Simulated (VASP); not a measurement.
Al15CdN16 (a cell with a defect): single point with PBE

System: Al15CdN16 (a cell with a defect).

```
CELL_PARAMETERS angstrom
6.25951 0.00000 0.00000
-3.12976 5.42090 0.00000
0.00000 0.00000 10.03481
ATOMIC_POSITIONS crystal
Al 0.33617 0.16571 0.24214
Al 0.33927 0.16386 0.75542
Al 0.16977 0.33400 0.99699
Al 0.33688 0.67107 0.24459
Al 0.16415 0.83061 0.50110
Al 0.33860 0.66982 0.75511
Al 0.16672 0.83258 0.00004
Al 0.83187 0.16578 0.24463
Al 0.67177 0.33817 0.50084
Al 0.83365 0.16489 0.75489
Al 0.67026 0.33639 0.00001
Al 0.83470 0.66773 0.24924
Al 0.66619 0.83731 0.49930
Al 0.83569 0.66742 0.74959
Al 0.66979 0.83344 0.00003
Cd 0.16295 0.33989 0.50543
N 0.35022 0.15167 0.43092
N 0.16981 0.33303 0.18842
N 0.33695 0.16602 0.94346
N 0.17300 0.33092 0.71726
N 0.35138 0.70523 0.42943
N 0.16532 0.83064 0.18699
N 0.33629 0.67198 0.94314
N 0.17098 0.83162 0.69019
N 0.79850 0.15195 0.42934
N 0.67135 0.33649 0.18708
N 0.83166 0.16742 0.94309
N 0.67153 0.33210 0.69009
N 0.83228 0.67014 0.43996
N 0.67118 0.83144 0.18680
N 0.83426 0.66863 0.93788
N 0.66996 0.83335 0.69032
```

```yaml
Program: VASP 6.6.1
Task: single point
Functional: PBE
Potentials_or_basis: VASP PAW PBE potentials, release 64 (Al, Cd, N)
Cutoff: 520 eV
k_mesh: 1 × 1 × 1, shifted
Occupations: fermi-dirac, width 0.01 eV
Spin: collinear spin
Fixed_moment: 1 μB
Dipole_correction: no
Further_INCAR_settings: LREAL = Auto; ALGO = Normal; EDIFF = 1e-07; NBANDS = 94
```

| Property | Result |
| --- | --- |
| Pressure | 5.5 GPa |
| Largest force | 0.479 eV/Å |
| Net moment | 1.00 μB per cell |
| Site moments | Al -0.00, +0.00 (each value once); Cd +0.09; N +0.24, +0.01, +0.00, +0.05, +0.15, -0.00, +0.14 (each value once) μB |
| Valence electrons inside the program's atomic spheres | Al 0.81, 0.82, 0.80 (each value once); Cd 10.53; N 3.78, 3.83, 3.86, 3.84, 3.85 (each value once) |

Forces on the atoms (eV/Å):
```
Al   0.165 -0.076  0.312
Al   0.153 -0.083 -0.055
Al  -0.147  0.058  0.002
Al   0.108 -0.086 -0.139
Al  -0.111  0.451 -0.118
Al   0.064 -0.079  0.023
Al  -0.127  0.067  0.001
Al   0.110 -0.046 -0.155
Al  -0.446 -0.127 -0.101
Al   0.111 -0.015  0.056
Al  -0.096  0.052  0.023
Al   0.123 -0.101  0.014
Al   0.211 -0.139  0.197
Al   0.143 -0.090  0.009
Al  -0.111  0.092 -0.004
Cd   0.347 -0.176  0.037
N    0.170 -0.089 -0.006
N   -0.229  0.135 -0.009
N    0.175 -0.103  0.034
N   -0.255  0.137  0.093
N   -0.069  0.011 -0.065
N   -0.144  0.099 -0.030
N    0.193 -0.103 -0.017
N   -0.138  0.061  0.075
N   -0.064  0.030 -0.068
N   -0.155  0.120 -0.037
N    0.184 -0.141 -0.025
N   -0.129  0.090  0.061
N    0.158 -0.085 -0.006
N   -0.182  0.110  0.039
N    0.161 -0.081 -0.002
N   -0.171  0.108 -0.141
```

Stress tensor (GPa, compression positive):
```
 3.76 -0.49  0.50
-0.49  3.16 -0.25
 0.50 -0.25  9.52
```

Run time: 17 min on 1 thread of Intel(R) Xeon(R) Platinum 8259CL CPU @ 2.50GHz (Skylake/Cascade Lake), with other jobs on the host, peak memory 0.71 GiB.

Caveat: the k points lie up to 0.58 Å⁻¹ apart; the total moment is fixed, so each spin has its own Fermi level and the state may be an excited one.
